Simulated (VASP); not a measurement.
Input of a VASP 6.6.1 run:

File INCAR:

```
SYSTEM = SiNi
PREC     = Accurate       ! precision mode
ENCUT    = 520            ! plane-wave cutoff, eV
EDIFF    = 1E-6           ! SCF threshold, eV
ISMEAR   = 1              ! smearing method
SIGMA    = 0.1            ! smearing width, eV
LREAL    = Auto         
LASPH    = .True.         ! aspherical terms in the spheres
NELM     = 100            ! most SCF steps
ALGO     = Normal         ! electronic algorithm
ISIF     = 2              ! what is computed and relaxed
LWAVE    = .False.        ! write WAVECAR
LCHARG   = .True.         ! write CHGCAR
GGA      = PE             ! functional
LELF     = .True.         ! ELF
LVHAR    = .True.       
NBANDS   = 134            ! bands
```

Contents of KPOINTS:

```
regular mesh
0
Gamma
  2 2 2
  0 0 0
```

File POSCAR:

```
SiNi
1.0
   -5.1384090199      3.3970617209      5.5985037789
    5.1384090199     -3.3970617209      5.5985037789
    5.1384090199      3.3970617209     -5.5985037789
Si Ni
16 16
Direct
    0.1679189624      0.2033717879      0.7854528255
    0.1679189624      0.7033717879      0.2854528255
    0.6679189624      0.2033717879      0.2854528255
    0.6679189624      0.7033717879      0.7854528255
    0.3320810376      0.2966282121      0.2145471745
    0.3320810376      0.7966282121      0.7145471745
    0.8320810376      0.2966282121      0.7145471745
    0.8320810376      0.7966282121      0.2145471745
    0.3320810376      0.1175338631      0.5354528255
    0.3320810376      0.6175338631      0.0354528255
    0.8320810376      0.1175338631      0.0354528255
    0.8320810376      0.6175338631      0.5354528255
    0.1679189624      0.3824661369      0.4645471745
    0.1679189624      0.8824661369      0.9645471745
    0.6679189624      0.3824661369      0.9645471745
    0.6679189624      0.8824661369      0.4645471745
    0.4692867001      0.0984900676      0.8792033675
    0.4692867001      0.5984900676      0.3792033675
    0.9692867001      0.0984900676      0.3792033675
    0.9692867001      0.5984900676      0.8792033675
    0.0307132999      0.4015099324      0.1207966325
    0.0307132999      0.9015099324      0.6207966325
    0.5307132999      0.4015099324      0.6207966325
    0.5307132999      0.9015099324      0.1207966325
    0.0307132999      0.4099166674      0.6292033675
    0.0307132999      0.9099166674      0.1292033675
    0.5307132999      0.4099166674      0.1292033675
    0.5307132999      0.9099166674      0.6292033675
    0.4692867001      0.0900833326      0.3707966325
    0.4692867001      0.5900833326      0.8707966325
    0.9692867001      0.0900833326      0.8707966325
    0.9692867001      0.5900833326      0.3707966325
```

Potentials or basis: VASP PAW PBE potentials, release 64 (Si, Ni).

Run with:

```sh
$ cat potpaw_PBE.64/Si/POTCAR potpaw_PBE.64/Ni/POTCAR > POTCAR
$ mpirun -np 1 vasp_std > vasp.out
```

Estimate the pressure.

0.1 GPa.

What does it give for the largest force?

0.107 eV/Å.

Stress tensor (GPa, compression positive):
```
 2.94  0.00  0.00
 0.00 -2.42  0.00
 0.00  0.00 -0.16
```

Caveat: the k points lie up to 0.54 Å⁻¹ apart. Spin polarisation is off, so any magnetic state and its effect on volume and gap are missing.

Run time: the PBE single point behind this (32 atoms in its input) took 18 min of wall time on one MPI rank of Intel Xeon Platinum 8375C (Ice Lake). The host was shared with other jobs, which can slow a run.
